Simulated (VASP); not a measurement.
# GaN in VASP: a series of runs

GaN is run at these levels: PBE; tasks: single point.

Everything below comes from runs of VASP 6.6.1. Logs are shortened: lines on timing, memory, paths and dates and some standing lists are left out, and cuts for length are marked.

### 1 The cell of the first run

The cell holds a slab with vacuum, 10 atoms: a = 3.216 Å, b = 3.216 Å, c = 25.234 Å, α = 90.00°, β = 90.00°, γ = 90.00°.

### 2 Single point, PBE

INCAR reads:

```
SYSTEM = GaN
ALGO = Normal
DIPOL = 0.5 0.5 0.500
EDIFF = 1E-6
ENCUT = 520
GGA = PE
IDIPOL = 3
ISIF = 2
ISMEAR = 0
LASPH = .True.
LCHARG = .True.
LDIPOL = .True.
LELF = .True.
LREAL = .False.
LVACPOTAV = .True.
LVHAR = .True.
LWAVE = .False.
NBANDS = 56
NELM = 60
PREC = Accurate
SIGMA = 0.05
```

KPOINTS reads:

```
k-points
0
Gamma
  8 8 1
  0 0 0
```

POSCAR reads:

```
GaN
1.0
    3.2162589128      0.0000000000      0.0000000000
    0.0000000000      3.2162589128      0.0000000000
    0.0000000000      0.0000000000     25.2340731927
N Ga
5 5
Direct
    0.0000000000      0.5000000000      0.2972171771
    0.5000000000      0.0000000000      0.3873428761
    0.0000000000      0.5000000000      0.4774685752
    0.5000000000      0.0000000000      0.5675942743
    0.0000000000      0.5000000000      0.6577199734
    0.5000000000      0.5000000000      0.3422800266
    0.0000000000      0.0000000000      0.4324057257
    0.5000000000      0.5000000000      0.5225314248
    0.0000000000      0.0000000000      0.6126571239
    0.5000000000      0.5000000000      0.7027828229
```

Potentials or basis: VASP PAW PBE potentials, release 64 (N, Ga_d).

Command:

```
cat potpaw_PBE.64/N/POTCAR potpaw_PBE.64/Ga_d/POTCAR > POTCAR
mpirun -np 1 vasp_std > vasp.out
```

OUTCAR:

```text
SYSTEM = GaN
   EDIFF = 1E-6
   ENCUT = 520
   GGA = PE
   ISIF = 2
   ISMEAR = 0
   LASPH = .True.
   LREAL = .False.
   NELM = 60
   PREC = Accurate

 ion  position               nearest neighbor table
   1  0.000  0.500  0.297-   6 1.97   6 1.97
   2  0.500  0.000  0.387-   6 1.97   6 1.97   7 1.97   7 1.97
   3  0.000  0.500  0.477-   7 1.97   7 1.97   8 1.97   8 1.97
   4  0.500  0.000  0.568-   8 1.97   8 1.97   9 1.97   9 1.97
   5  0.000  0.500  0.658-   9 1.97  10 1.97   9 1.97  10 1.97
   6  0.500  0.500  0.342-   1 1.97   2 1.97   2 1.97   1 1.97
   7  0.000  0.000  0.432-   3 1.97   3 1.97   2 1.97   2 1.97
   8  0.500  0.500  0.523-   4 1.97   4 1.97   3 1.97   3 1.97
   9  0.000  0.000  0.613-   5 1.97   5 1.97   4 1.97   4 1.97
  10  0.500  0.500  0.703-   5 1.97   5 1.97

  LATTYP: Found a simple tetragonal cell.
 ALAT       =     3.2162589128
 C/A-ratio  =     7.8457841476

  Lattice vectors:

 A1 = (   3.2162589128,   0.0000000000,   0.0000000000)
 A2 = (   0.0000000000,   3.2162589128,   0.0000000000)
 A3 = (   0.0000000000,   0.0000000000,  25.2340731927)

Analysis of symmetry for initial positions (statically):
=====================================================================
 Subroutine PRICEL returns:
 Original cell was already a primitive cell.

 Routine SETGRP: Setting up the symmetry group for a
 simple tetragonal supercell.

 Subroutine GETGRP returns: Found  4 space group operations
 (whereof  4 operations were pure point group operations)
 out of a pool of 16 trial point group operations.

The static configuration has the point symmetry C_2v.

Analysis of symmetry for dynamics (positions and initial velocities):
=====================================================================
 Subroutine PRICEL returns:
 Original cell was already a primitive cell.

 Routine SETGRP: Setting up the symmetry group for a
 simple tetragonal supercell.

 Subroutine GETGRP returns: Found  4 space group operations
 (whereof  4 operations were pure point group operations)
 out of a pool of 16 trial point group operations.

The dynamic configuration has the point symmetry C_2v.

 Subroutine INISYM returns: Found  4 space group operations
 (whereof  4 operations are pure point group operations),
 and found     1 'primitive' translations

----------------------------------------------------------------------------------------

                                     Primitive cell

  volume of cell :     261.0294

  direct lattice vectors                    reciprocal lattice vectors
     3.216258913  0.000000000  0.000000000     0.310920242  0.000000000  0.000000000
     0.000000000  3.216258913  0.000000000     0.000000000  0.310920242  0.000000000
     0.000000000  0.000000000 25.234073193     0.000000000  0.000000000  0.039628957

  length of vectors
     3.216258913  3.216258913 25.234073193     0.310920242  0.310920242  0.039628957

  position of ions in fractional coordinates (direct lattice)
     0.000000000  0.500000000  0.297217177
     0.500000000  0.000000000  0.387342876
     0.000000000  0.500000000  0.477468575
     0.500000000  0.000000000  0.567594274
     0.000000000  0.500000000  0.657719973
     0.500000000  0.500000000  0.342280027
     0.000000000  0.000000000  0.432405726
     0.500000000  0.500000000  0.522531425
     0.000000000  0.000000000  0.612657124
     0.500000000  0.500000000  0.702782823

  ion indices of the primitive-cell ions
   primitive index   ion index
                 1           1
                 2           2
                 3           3
                 4           4
                 5           5
                 6           6
                 7           7
                 8           8
                 9           9
                10          10

----------------------------------------------------------------------------------------

 KPOINTS: k-points

Automatic generation of k-mesh.
 Grid dimensions read from file:
 generate k-points for:    8    8    1

 Generating k-lattice:

  Cartesian coordinates                     Fractional coordinates (reciprocal lattice)
     0.038865030  0.000000000  0.000000000     0.125000000  0.000000000  0.000000000
     0.000000000  0.038865030  0.000000000     0.000000000  0.125000000  0.000000000
     0.000000000  0.000000000  0.039628957     0.000000000  0.000000000  1.000000000

  Length of vectors
     0.038865030  0.038865030  0.039628957

  Shift w.r.t. Gamma in fractional coordinates (k-lattice)
     0.000000000  0.000000000  0.000000000

 Subroutine IBZKPT returns following result:
 ===========================================

 Found     25 irreducible k-points:

 Following reciprocal coordinates:
            Coordinates               Weight
  0.000000  0.000000  0.000000      1.000000
  0.125000  0.000000  0.000000      2.000000
  0.000000  0.125000  0.000000      2.000000
  0.250000  0.000000  0.000000      2.000000
  0.000000  0.250000  0.000000      2.000000
  0.375000  0.000000  0.000000      2.000000
[... 16 lines left out ...]
  0.500000  0.375000  0.000000      2.000000
 -0.375000  0.500000  0.000000      2.000000
   k-points           NKPTS =     25   k-points in BZ     NKDIM =     25   number of bands    NBANDS=     56
   number of dos      NEDOS =    301   number of ions     NIONS =     10
   total plane-waves  NPLWV = 110592
   dimension x,y,z NGX =    24 NGY =   24 NGZ =  192
   dimension x,y,z NGXF=    48 NGYF=   48 NGZF=  384
   ions per type =               5   5
   NGX,Y,Z   is equivalent  to a cutoff of  12.41, 12.41, 12.65 a.u.
   NGXF,Y,Z  is equivalent  to a cutoff of  24.81, 24.81, 25.30 a.u.
 SYSTEM =  GaN
   PREC   = accura    normal or accurate (medium, high low for compatibility)
   ISTART =      0    job   : 0-new  1-cont  2-samecut
   ICHARG =      2    charge: 1-file 2-atom 10-const
   ISPIN  =      1    spin polarized calculation?
   LNONCOLLINEAR =      F non collinear calculations
   LSORBIT =      F    spin-orbit coupling
   LASPH  =      T    aspherical Exc in radial PAW
   ENCUT  =  520.0 eV  38.22 Ry    6.18 a.u.   5.98  5.98 46.92*2*pi/ulx,y,z
   NELM   =     60;   NELMIN=  2; NELMDL= -5     # of ELM steps
   EDIFF  = 0.1E-05   stopping-criterion for ELM
   LREAL  =      F    real-space projection
   EDIFFG = 0.1E-04   stopping-criterion for IOM
   NSW    =      0    number of steps for IOM
   IBRION =     -1    ionic relax: 0-MD 1-quasi-New 2-CG
   NFREE  =      0    steps in history (QN), initial steepest desc. (CG)
   ISIF   =      2    stress and relaxation
   ISYM   =      2    0-nonsym 1-usesym 2-fastsym
   POTIM  = 0.5000    time-step for ionic-motion
   TEBEG  =    0.0;   TEEND  =   0.0 temperature during run
   PSTRESS=    0.0 pullay stress
   NELECT =      90.0000    total number of electrons
   NUPDOWN=      -1.0000    fix difference up-down
   EMIN   =  10.00;   EMAX   =-10.00  energy-range for DOS
   EFERMI =   0.00;   METHOD = LEGACY
   ISMEAR =     0;   SIGMA  =   0.05  broadening in eV -4-tet -1-fermi 0-gaus
   EFERMI_NEDOS =   21; number of points for ismear=-14 and -15
   IALGO  =     38    algorithm
   IMIX   =      4    mixing-type and parameters
     AMIX     =   0.40;   BMIX     =  1.00
     AMIX_MAG =   1.60;   BMIX_MAG =  1.00
  volume/ion in A,a.u.               =      26.10       176.15
  Fermi-wavevector in a.u.,A,eV,Ry     =   1.147958  2.169325 17.929851  1.317807
  Thomas-Fermi vector in A             =   2.284635
   LORBIT       =      0    0 simple, 1 ext, 2 COOP (PROOUT), +10 PAW based schemes
   GGA     = PE    functional components
   LHFCALC =     F    Hartree Fock is set to
   AEXX    =    0.0000 exact exchange contribution
   IVDW    =     0    specifies the selected vdW correction
   LEPSILON=     F    determine dielectric tensor
   LRPA    =     F    only Hartree local field effects (RPA)
 non-spin polarized calculation
 Gauss-broadening in eV      SIGMA  =   0.05
  energy-cutoff  :      520.00
  volume of cell :      261.03
 maximum number of plane-waves:      7084
   NGX = 11   NGY = 11   NGZ = 93

 dipolmoment           0.000000      0.000000      0.004693 electrons x Angstroem

 number of electron      90.0000029 magnetization

 dipolmoment           0.000000      0.000000     -0.174840 electrons x Angstroem

 Free energy of the ion-electron system (eV)
  ---------------------------------------------------
  ext. energy  EPLUGINS =         0.00000000
  ---------------------------------------------------
  free energy    TOTEN  =       -55.27708697 eV

  energy without entropy =      -55.26774439  energy(sigma->0) =      -55.27241568

 E-fermi :  -1.1456     XC(G=0):  -5.9741

 val. band max:       -1.1534965194   @ k =   0.1250   0.1250   0.0000
 cond. band min:      -1.1439003867   @ k =   0.0000   0.0000   0.0000
 fundamental gap:      0.0095961327
 Fermi energy:        -1.1455673424

 k-point     1 :       0.0000    0.0000    0.0000
  band No.  band energies     occupation
      1     -17.6056      2.00000
      2     -17.1820      2.00000
      3     -16.8546      2.00000
      4     -16.4424      2.00000
      5     -15.6620      2.00000
      6     -15.6274      2.00000
[... 48 lines left out ...]
     55       5.6487      0.00000
     56       6.2902      0.00000

 k-point     2 :       0.1250    0.0000    0.0000
  band No.  band energies     occupation
      1     -17.5237      2.00000
      2     -17.1352      2.00000
      3     -16.8266      2.00000
      4     -16.4199      2.00000
      5     -15.6923      2.00000
      6     -15.6225      2.00000
[... 48 lines left out ...]
     55       5.9010      0.00000
     56       6.4311      0.00000
[... 1237 lines left out ...]
     55       5.8190      0.00000
     56       6.4979      0.00000

 k-point    24 :      -0.3750    0.5000    0.0000
  band No.  band energies     occupation
      1     -17.0199      2.00000
      2     -16.8008      2.00000
      3     -16.5338      2.00000
      4     -16.1536      2.00000
      5     -15.6441      2.00000
      6     -15.6232      2.00000
[... 48 lines left out ...]
     55       5.9577      0.00000
     56       6.5505      0.00000

 [... further k-points ...]

------------------------ aborting loop because EDIFF is reached ----------------------------------------

  FORCE on cell =-STRESS in cart. coord.  units (eV):
  Direction    XX          YY          ZZ          XY          YZ          ZX
  --------------------------------------------------------------------------------------
  -------------------------------------------------------------------------------------
  Total        0.0511236     -1.4296843      0.0022283      0.0000000      0.0000000      0.0000000
  in kB        0.3137927     -8.7752879      0.0136773      0.0000000      0.0000000      0.0000000
  external PRESSURE =      -2.8159393 kB  Pullay stress =       0.0000000 kB

 VOLUME and BASIS-vectors are now :
 -----------------------------------------------------------------------------
  energy-cutoff  :      520.00
  volume of cell :      261.03
      direct lattice vectors                 reciprocal lattice vectors
     3.216258913  0.000000000  0.000000000     0.310920242  0.000000000  0.000000000
     0.000000000  3.216258913  0.000000000     0.000000000  0.310920242  0.000000000
     0.000000000  0.000000000 25.234073193     0.000000000  0.000000000  0.039628957

 POSITION                                       TOTAL-FORCE (eV/Angst)
 -----------------------------------------------------------------------------------
      0.00000      1.60813      7.50000         0.000000      0.000000      1.325064
      1.60813      0.00000      9.77424         0.000000      0.000000      0.661477
      0.00000      1.60813     12.04848         0.000000      0.000000      0.313949
      1.60813      0.00000     14.32272         0.000000      0.000000      0.256996
      0.00000      1.60813     16.59695         0.000000      0.000000     -0.446644
      1.60813      1.60813      8.63712         0.000000      0.000000     -1.740466
      0.00000      0.00000     10.91136         0.000000      0.000000     -0.444382
      1.60813      1.60813     13.18560         0.000000      0.000000     -0.262235
      0.00000      0.00000     15.45983         0.000000      0.000000     -0.430657
      1.60813      1.60813     17.73407         0.000000      0.000000      0.766897
 -----------------------------------------------------------------------------------
    total drift:                                0.000000      0.000000      0.000205

  FREE ENERGIE OF THE ION-ELECTRON SYSTEM (eV)
  ---------------------------------------------------
  free  energy   TOTEN  =       -55.2770869693 eV

  energy  without entropy=      -55.2677443874  energy(sigma->0) =      -55.27241568

 vacuum level on the upper side and lower side of the slab         4.053         7.112
```

It took 6.6 min on 1 thread of Intel Xeon 6975P-C (Granite Rapids), shared host; peak memory 0.48 GiB.

What came out:

* Free energy: -55.2771 eV
* Largest force: 1.740 eV/Å
* Band gap on the k mesh: zero (filled and empty bands touch)

Forces on the atoms (eV/Å):
```
N    0.000  0.000  1.325
N    0.000  0.000  0.661
N    0.000  0.000  0.314
N    0.000  0.000  0.257
N    0.000  0.000 -0.447
Ga   0.000  0.000 -1.740
Ga   0.000  0.000 -0.444
Ga   0.000  0.000 -0.262
Ga   0.000  0.000 -0.431
Ga   0.000  0.000  0.767
```

### 3 Single point, PBE

INCAR reads:

```
SYSTEM = GaN
  ALGO = Normal
  DIPOL = 0.5 0.5 0.500
  EDIFF = 1E-6
  ENCUT = 520
  GGA = PE
  IDIPOL = 3
  ISIF = 2
  ISMEAR = 0
  LASPH = .True.
  LCHARG = .True.
  LDIPOL = .True.
  LELF = .True.
  LREAL = .False.
  LVACPOTAV = .True.
  LVHAR = .True.
  LWAVE = .False.
  NBANDS = 56
  NELM = 100
  PREC = Accurate
  SIGMA = 0.05
```

KPOINTS is that of step 2.

POSCAR reads:

```
GaN
1.0
    3.2162589128      0.0000000000      0.0000000000
    0.0000000000      3.2162589128      0.0000000000
    0.0000000000      0.0000000000     25.2340731927
N Ga
5 5
Direct
    0.0000000000      0.5000000000      0.3027750807
    0.5000000000      0.0000000000      0.3877249924
    0.0000000000      0.5000000000      0.4770833507
    0.5000000000      0.0000000000      0.5671463288
    0.0000000000      0.5000000000      0.6575060668
    0.5000000000      0.5000000000      0.3395033154
    0.0000000000      0.0000000000      0.4308505796
    0.5000000000      0.5000000000      0.5212358994
    0.0000000000      0.0000000000      0.6114271753
    0.5000000000      0.5000000000      0.7047472108
```

Potentials or basis: VASP PAW PBE potentials, release 64 (N, Ga_d).

Command:

```
cat potpaw_PBE.64/N/POTCAR potpaw_PBE.64/Ga_d/POTCAR > POTCAR
mpirun -np 1 vasp_std > vasp.out
```

Wall time 6.6 min (1 thread of Intel Xeon 6975P-C (Granite Rapids), shared host); peak memory 0.48 GiB.

It converged, with:

* Free energy: -55.4876 eV
* Largest force: 0.031 eV/Å
* Band gap on the k mesh: zero (bands 45 and 46 overlap by 0.09 eV)

Forces on the atoms (eV/Å):
```
N    0.000  0.000  0.016
N    0.000  0.000  0.003
N    0.000  0.000  0.012
N    0.000  0.000  0.004
N    0.000  0.000 -0.021
Ga   0.000  0.000 -0.031
Ga   0.000  0.000 -0.003
Ga   0.000  0.000 -0.010
Ga   0.000  0.000  0.000
Ga   0.000  0.000  0.029
```

Levels at points of the mesh, in eV from the Fermi level:
```tsv
k point	band 42	band 43	band 44	band 45	band 46	band 47	band 48	band 49
(0.00, 0.00, 0.00)	-0.95	-0.84	-0.38	-0.11	0.63	1.95	2.78	3.27
(0.50, 0.00, 0.00)	-1.34	-0.95	-0.57	-0.57	0.84	3.12	4.57	4.87
(0.00, 0.50, 0.00)	-1.25	-0.91	-0.56	0.06	0.45	0.62	4.57	4.60
(0.50, 0.50, 0.00)	-3.05	-2.61	-0.79	-0.72	0.37	1.20	3.44	3.92
```

The gap in the log of VASP goes by the Fermi energy; the results here count the filled bands.